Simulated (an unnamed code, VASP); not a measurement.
## SiO2 in VASP and in the unnamed code

INCAR

```
PREC = Accurate
ENCUT = 520
EDIFF = 1E-6
ISMEAR = 0
SIGMA = 0.05
LREAL = F
LASPH = T
NELM = 60
ALGO = Normal
ISIF = 2
LWAVE = F
LCHARG = T
GGA = CA
LELF = T
LVHAR = T
NBANDS = 25
```

File KPOINTS:

```
Automatic mesh
0
Gamma
  6 6 10
```

The input POSCAR:

```
SiO2
1.0
    4.1103506676      0.0000000000      0.0000000000
    0.0000000000      4.1103506676      0.0000000000
    0.0000000000      0.0000000000      2.6326159088
Si O
2 4
Direct
    0.5000000000      0.5000000000      0.5000000000
    0.0000000000      0.0000000000      0.0000000000
    0.6944252994      0.6944252994      0.0000000000
    0.1944252994      0.8055747006      0.5000000000
    0.3055747006      0.3055747006      0.0000000000
    0.8055747006      0.1944252994      0.5000000000
```

Input for the unnamed code:

```yaml
crystal:
  lattice:
    - [4.1103506676, 0.0, 0.0]
    - [0.0, 4.1103506676, 0.0]
    - [0.0, 0.0, 2.6326159088]
  atoms:
    - { symbol: Si, position: [0.5, 0.5, 0.5] }
    - { symbol: Si, position: [0.0, 0.0, 0.0] }
    - { symbol: O, position: [0.6944252994, 0.6944252994, 0.0] }
    - { symbol: O, position: [0.1944252994, 0.8055747006, 0.5] }
    - { symbol: O, position: [0.3055747006, 0.3055747006, 0.0] }
    - { symbol: O, position: [0.8055747006, 0.1944252994, 0.5] }
basis:
  ecutwfc: 520.0
kpoints:
  mp_grid: { grid: [6, 6, 10] }
hamiltonian:
  xc: lda
  pseudopotentials: { kind: paw, paw: { folder: soft_1 } }
scf:
  occupations: { method: gaussian, width: 0.05 }
output:
  forces: true
  stress: true
  eigenvalues: true
```

Alike in both runs: task single point; functional LDA; k mesh 6 × 6 × 10; occupations gaussian, width 0.05 eV; no spin polarisation.

|  | VASP | unnamed code |
| --- | --- | --- |
| version | VASP 6.6.1 | unnamed code |
| potentials or method | VASP PAW LDA potentials, release 64 (Si, O), cutoff 520 eV | scalar-relativistic, plane waves, PAW |
| valence electrons in the cell | 32 | 32 |

The unnamed code gave:

```
gap on the k mesh at the Fermi level (eV)                     : 6.42
least direct gap on the mesh (eV)                             : 6.42
pressure (GPa)                                                : 11.7
traceless stress, the component that is largest in VASP (GPa) : 1.54
rms of the force components (eV/Å)                            : 0.104
```

What did VASP give for the same quantities?

gap on the k mesh at the Fermi level (eV): 6.42; least direct gap on the mesh (eV): 6.42; pressure (GPa): 12.9; traceless stress, the component that is largest in VASP (GPa): 2.24; rms of the force components (eV/Å): 0.121.

LDA's correlation is that of Perdew and Zunger in VASP and of Perdew and Wang (1992) in the unnamed code. Atom by atom the forces differ by 0.017 eV/Å (rms over components).

Cost of the runs:

|  | VASP | unnamed code |
| --- | --- | --- |
| wall time | not given | 4.2 s |
| run on | 1 core | 2 threads |
| processor | AMD EPYC 7R13 | Arm Neoverse N1 |
| launch command | `mpirun -np 1 vasp_std > vasp.out` | `dft run input.yaml --threads 2 --pin off --max-ram 4096MiB --backend cpu --events-out ev --progress --plain --runs-dir out` |

Each run was timed once on a host shared with other jobs, which can slow it. A time includes anything else that the run computed. The unnamed code was a development build.
